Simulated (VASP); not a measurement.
# InSe (v_r2.a) in VASP: single point with PBEsol+D4

Aim: the single point of InSe (v_r2.a) with PBEsol+D4.

All numbers are computed with VASP 6.6.1; they aren't measurements. Logs are shortened: lines on timing, memory, paths and dates and some standing lists are left out, and cuts for length are marked.

## (1) The cell of the first run

The cell holds a slab with vacuum, 4 atoms: a = 3.980 Å, b = 3.980 Å, c = 30.310 Å, α = 90.00°, β = 90.00°, γ = 120.00°.

## (2) Single point, PBEsol+D4

File INCAR:

```
PREC = Accurate ; ENCUT = 400
EDIFF = 1E-6 ; ISMEAR = 0
SIGMA = 0.04 ; LREAL = F
LASPH = T ; NELM = 120
ALGO = Normal ; ISIF = 2
LWAVE = F ; LCHARG = T
LDIPOL = T ; IDIPOL = 3
DIPOL = 0.5 0.5 0.326 ; GGA = PS
IVDW = 13 ; LELF = T
LVHAR = T ; LVACPOTAV = T
NBANDS = 27 ; GGA_COMPAT = F
NELMDL = -8
```

File KPOINTS:

```
regular mesh
0
Gamma
  12 12 1
```

File POSCAR:

```
InSe
1.0
    3.9798158917      0.0000000000      0.0000000000
   -1.9899079459      3.4466216645      0.0000000000
    0.0000000000      0.0000000000     30.3100000000
Se In
2 2
Direct
    0.6666666667      0.3333333333      0.2385178957
    0.6666666667      0.3333333333      0.4144646599
    0.3333333333      0.6666666667      0.2809528950
    0.3333333333      0.6666666667      0.3720239006
```

Potentials or basis: VASP PAW PBE potentials, release 64 (Se, In_d).

The run is started by

```
cat potpaw_PBE.64/Se/POTCAR potpaw_PBE.64/In_d/POTCAR > POTCAR
mpirun -np 1 vasp_std > vasp.out
```

OUTCAR:

```text
PREC = Accurate
   ENCUT = 400
   EDIFF = 1E-6
   ISMEAR = 0
   LREAL = F
   LASPH = T
   NELM = 120
   ISIF = 2
   GGA = PS
   IVDW = 13
   NELMDL = -8

 ion  position               nearest neighbor table
   1  0.667  0.333  0.239-   3 2.63   3 2.63   3 2.63
   2  0.667  0.333  0.414-   4 2.63   4 2.63   4 2.63
   3  0.333  0.667  0.281-   1 2.63   1 2.63   1 2.63   4 2.76
   4  0.333  0.667  0.372-   2 2.63   2 2.63   2 2.63   3 2.76

  LATTYP: Found a hexagonal cell.
 ALAT       =     3.9798158917
 C/A-ratio  =     7.6159301899

  Lattice vectors:

 A1 = (   3.9798158917,   0.0000000000,   0.0000000000)
 A2 = (  -1.9899079459,   3.4466216645,   0.0000000000)
 A3 = (   0.0000000000,   0.0000000000,  30.3100000000)

Analysis of symmetry for initial positions (statically):
=====================================================================
 Subroutine PRICEL returns:
 Original cell was already a primitive cell.

 Routine SETGRP: Setting up the symmetry group for a
 hexagonal supercell.

 Subroutine GETGRP returns: Found 12 space group operations
 (whereof  6 operations were pure point group operations)
 out of a pool of 24 trial point group operations.

The static configuration has the point symmetry C_3v.
 The point group associated with its full space group is D_3h.

Analysis of symmetry for dynamics (positions and initial velocities):
=====================================================================
 Subroutine PRICEL returns:
 Original cell was already a primitive cell.

 Routine SETGRP: Setting up the symmetry group for a
 hexagonal supercell.

 Subroutine GETGRP returns: Found 12 space group operations
 (whereof  6 operations were pure point group operations)
 out of a pool of 24 trial point group operations.

The dynamic configuration has the point symmetry C_3v.
 The point group associated with its full space group is D_3h.

 Subroutine INISYM returns: Found 12 space group operations
 (whereof  6 operations are pure point group operations),
 and found     1 'primitive' translations

----------------------------------------------------------------------------------------

                                     Primitive cell

  volume of cell :     415.7598

  direct lattice vectors                    reciprocal lattice vectors
     3.979815892  0.000000000  0.000000000     0.251267905  0.145069592  0.000000000
    -1.989907946  3.446621664  0.000000000     0.000000000  0.290139185  0.000000000
     0.000000000  0.000000000 30.310000000     0.000000000  0.000000000  0.032992412

  length of vectors
     3.979815892  3.979815892 30.310000000     0.290139185  0.290139185  0.032992412

  position of ions in fractional coordinates (direct lattice)
     0.666666667  0.333333333  0.238517896
     0.666666667  0.333333333  0.414464660
     0.333333333  0.666666667  0.280952895
     0.333333333  0.666666667  0.372023901

  ion indices of the primitive-cell ions
   primitive index   ion index
                 1           1
                 2           2
                 3           3
                 4           4

----------------------------------------------------------------------------------------

 KPOINTS: regular mesh

Automatic generation of k-mesh.
 Grid dimensions read from file:
 generate k-points for:   12   12    1

 Generating k-lattice:

  Cartesian coordinates                     Fractional coordinates (reciprocal lattice)
     0.020938992  0.012089133  0.000000000     0.083333333 -0.000000000  0.000000000
     0.000000000  0.024178265  0.000000000     0.000000000  0.083333333  0.000000000
     0.000000000  0.000000000  0.032992412     0.000000000  0.000000000  1.000000000

  Length of vectors
     0.024178265  0.024178265  0.032992412

  Shift w.r.t. Gamma in fractional coordinates (k-lattice)
     0.000000000  0.000000000  0.000000000

 Subroutine IBZKPT returns following result:
 ===========================================

 Found     19 irreducible k-points:

 Following reciprocal coordinates:
            Coordinates               Weight
  0.000000  0.000000  0.000000      1.000000
  0.083333 -0.000000  0.000000      6.000000
  0.166667 -0.000000  0.000000      6.000000
  0.250000  0.000000  0.000000      6.000000
  0.333333 -0.000000  0.000000      6.000000
  0.416667 -0.000000  0.000000      6.000000
[... 11 lines left out ...]
  0.333333  0.250000  0.000000     12.000000
  0.333333  0.333333  0.000000      2.000000
   k-points           NKPTS =     19   k-points in BZ     NKDIM =     19   number of bands    NBANDS=     27
   number of dos      NEDOS =    301   number of ions     NIONS =      4
   total plane-waves  NPLWV = 156800
   dimension x,y,z NGX =    28 NGY =   28 NGZ =  200
   dimension x,y,z NGXF=    56 NGYF=   56 NGZF=  400
   ions per type =               2   2
   NGX,Y,Z   is equivalent  to a cutoff of  11.70, 11.70, 10.97 a.u.
   NGXF,Y,Z  is equivalent  to a cutoff of  23.39, 23.39, 21.94 a.u.
 SYSTEM =  unknown system
   PREC   = accura    normal or accurate (medium, high low for compatibility)
   ISTART =      0    job   : 0-new  1-cont  2-samecut
   ICHARG =      2    charge: 1-file 2-atom 10-const
   ISPIN  =      1    spin polarized calculation?
   LNONCOLLINEAR =      F non collinear calculations
   LSORBIT =      F    spin-orbit coupling
   LASPH  =      T    aspherical Exc in radial PAW
   ENCUT  =  400.0 eV  29.40 Ry    5.42 a.u.   6.49  6.49 49.43*2*pi/ulx,y,z
   NELM   =    120;   NELMIN=  2; NELMDL= -8     # of ELM steps
   EDIFF  = 0.1E-05   stopping-criterion for ELM
   LREAL  =      F    real-space projection
   EDIFFG = 0.1E-04   stopping-criterion for IOM
   NSW    =      0    number of steps for IOM
   IBRION =     -1    ionic relax: 0-MD 1-quasi-New 2-CG
   NFREE  =      0    steps in history (QN), initial steepest desc. (CG)
   ISIF   =      2    stress and relaxation
   ISYM   =      2    0-nonsym 1-usesym 2-fastsym
   POTIM  = 0.5000    time-step for ionic-motion
   TEBEG  =    0.0;   TEEND  =   0.0 temperature during run
   PSTRESS=    0.0 pullay stress
   NELECT =      38.0000    total number of electrons
   NUPDOWN=      -1.0000    fix difference up-down
   EMIN   =  10.00;   EMAX   =-10.00  energy-range for DOS
   EFERMI =   0.00;   METHOD = LEGACY
   ISMEAR =     0;   SIGMA  =   0.04  broadening in eV -4-tet -1-fermi 0-gaus
   EFERMI_NEDOS =   21; number of points for ismear=-14 and -15
   IALGO  =     38    algorithm
   IMIX   =      4    mixing-type and parameters
     AMIX     =   0.40;   BMIX     =  1.00
     AMIX_MAG =   1.60;   BMIX_MAG =  1.00
  volume/ion in A,a.u.               =     103.94       701.42
  Fermi-wavevector in a.u.,A,eV,Ry     =   0.737432  1.393544  7.398925  0.543806
  Thomas-Fermi vector in A             =   1.831112
   LORBIT       =      0    0 simple, 1 ext, 2 COOP (PROOUT), +10 PAW based schemes
   GGA     = PS    functional components
   LHFCALC =     F    Hartree Fock is set to
   AEXX    =    0.0000 exact exchange contribution
   IVDW    =    13    specifies the selected vdW correction
   LEPSILON=     F    determine dielectric tensor
   LRPA    =     F    only Hartree local field effects (RPA)
 non-spin polarized calculation
 Gauss-broadening in eV      SIGMA  =   0.04
  energy-cutoff  :      400.00
  volume of cell :      415.76
 maximum number of plane-waves:      7617
 NGX is ok and might be reduce to    28
   NGX = 13   NGY = 13   NGZ = 99

 dipolmoment           0.000000      0.000000     -0.000001 electrons x Angstroem

 number of electron      37.9999999 magnetization

 dipolmoment           0.000000      0.000000      0.001053 electrons x Angstroem

 Free energy of the ion-electron system (eV)
  ---------------------------------------------------
  ext. energy  EPLUGINS =         0.00000000
  ---------------------------------------------------
  free energy    TOTEN  =       -15.55580957 eV

  energy without entropy =      -15.55580957  energy(sigma->0) =      -15.55580957

 E-fermi :  -3.1855     XC(G=0):  -2.8513

 val. band max:       -3.4319452951   @ k =   0.0833   0.0833   0.0000
 cond. band min:      -1.7304383473   @ k =   0.0000   0.0000   0.0000
 fundamental gap:      1.7015069478
 Fermi energy:        -3.1855227689

 k-point     1 :       0.0000    0.0000    0.0000
  band No.  band energies     occupation
      1     -17.4037      2.00000
      2     -17.1978      2.00000
      3     -17.1978      2.00000
      4     -17.1046      2.00000
      5     -17.1046      2.00000
      6     -17.0949      2.00000
[... 19 lines left out ...]
     26       2.7064      0.00000
     27       2.8938      0.00000

 k-point     2 :       0.0833   -0.0000    0.0000
  band No.  band energies     occupation
      1     -17.4036      2.00000
      2     -17.2280      2.00000
      3     -17.1967      2.00000
      4     -17.1410      2.00000
      5     -17.0993      2.00000
      6     -17.0978      2.00000
[... 19 lines left out ...]
     26       2.6911      0.00000
     27       2.7942      0.00000

 k-point     3 :       0.1667   -0.0000    0.0000
  band No.  band energies     occupation
      1     -17.4086      2.00000
      2     -17.2911      2.00000
      3     -17.2219      2.00000
      4     -17.1946      2.00000
      5     -17.1039      2.00000
      6     -17.0849      2.00000
[... 19 lines left out ...]
     26       2.6553      0.00000
     27       3.0389      0.00000

 k-point     4 :       0.2500    0.0000    0.0000
  band No.  band energies     occupation
      1     -17.4395      2.00000
      2     -17.3333      2.00000
      3     -17.3063      2.00000
      4     -17.1938      2.00000
      5     -17.1120      2.00000
      6     -17.0652      2.00000
[... 19 lines left out ...]
     26       2.9116      0.00000
     27       3.4491      0.00000
[... 366 lines left out ...]
      4     -17.2130      2.00000
      5     -17.1062      2.00000
      6     -17.0469      2.00000
[... 19 lines left out ...]
     26       4.1027      0.00000
     27       4.2751      0.00000

 k-point    18 :       0.3333    0.2500    0.0000
  band No.  band energies     occupation
      1     -17.5402      2.00000
      2     -17.4370      2.00000
      3     -17.3374      2.00000
      4     -17.2184      2.00000
      5     -17.1020      2.00000
      6     -17.0472      2.00000
[... 19 lines left out ...]
     26       4.4244      0.00000
     27       4.4786      0.00000

 k-point    19 :       0.3333    0.3333    0.0000
  band No.  band energies     occupation
      1     -17.5429      2.00000
      2     -17.4414      2.00000
      3     -17.3367      2.00000
      4     -17.2222      2.00000
      5     -17.0957      2.00000
      6     -17.0528      2.00000
[... 19 lines left out ...]
     26       4.2925      0.00000
     27       4.6680      0.00000

------------------------ aborting loop because EDIFF is reached ----------------------------------------

  DFT-D4 for vdW energy calculation

  Edisp (eV):   -0.54077

  FORCE on cell =-STRESS in cart. coord.  units (eV):
  Direction    XX          YY          ZZ          XY          YZ          ZX
  --------------------------------------------------------------------------------------
  -------------------------------------------------------------------------------------
  Total      -0.18087    -0.18087     0.01754     0.00000     0.00000     0.00000
  in kB      -0.69701    -0.69701     0.06760     0.00000     0.00000     0.00000
  external pressure =       -0.44 kB  Pullay stress =        0.00 kB

 VOLUME and BASIS-vectors are now :
 -----------------------------------------------------------------------------
  energy-cutoff  :      400.00
  volume of cell :      415.76
      direct lattice vectors                 reciprocal lattice vectors
     3.979815892  0.000000000  0.000000000     0.251267905  0.145069592  0.000000000
    -1.989907946  3.446621664  0.000000000     0.000000000  0.290139185  0.000000000
     0.000000000  0.000000000 30.310000000     0.000000000  0.000000000  0.032992412

 POSITION                                       TOTAL-FORCE (eV/Angst)
 -----------------------------------------------------------------------------------
      1.98991      1.14887      7.22948         0.000000      0.000000     -0.019970
      1.98991      1.14887     12.56242         0.000000     -0.000000      0.019970
     -0.00000      2.29775      8.51568        -0.000000      0.000000      0.014834
     -0.00000      2.29775     11.27604         0.000000     -0.000000     -0.014834
 -----------------------------------------------------------------------------------
    total drift:                                0.000000     -0.000000      0.132389

  FREE ENERGIE OF THE ION-ELECTRON SYSTEM (eV)
  ---------------------------------------------------
  free  energy   TOTEN  =       -16.0965777595 eV

  energy  without entropy=      -16.0965777595  energy(sigma->0) =      -16.09657776

 vacuum level on the upper side and lower side of the slab         2.590         2.577
```

Wall time 5.1 min (1 thread of AMD EPYC 7R13, shared host); peak memory 0.47 GiB.

Results:

- Free energy: -16.0966 eV
- Largest force: 0.020 eV/Å
- Band gap on the k mesh: 1.70 eV, indirect (least direct gap 1.78 eV)
- Dispersion energy per atom: -0.135 eV

Forces in eV/Å, atoms in the order of the input:
```
Se   0.000  0.000 -0.020
Se   0.000  0.000  0.020
In   0.000  0.000  0.015
In   0.000  0.000 -0.015
```

Levels at points of the mesh, in eV from the valence-band top:
```csv
k point,band 17,band 18,band 19,band 20,band 21,band 22
"(0.00, 0.00, 0.00)",-0.34,-0.34,-0.08,1.70,2.86,5.14
"(0.50, 0.00, 0.00)",-1.53,-1.34,-0.97,2.29,2.40,4.18
```

Caveat: the PAW data sets were made with another functional, which shifts forces and pressure a little; spin-orbit coupling is left out, which moves the levels of the heavy elements.
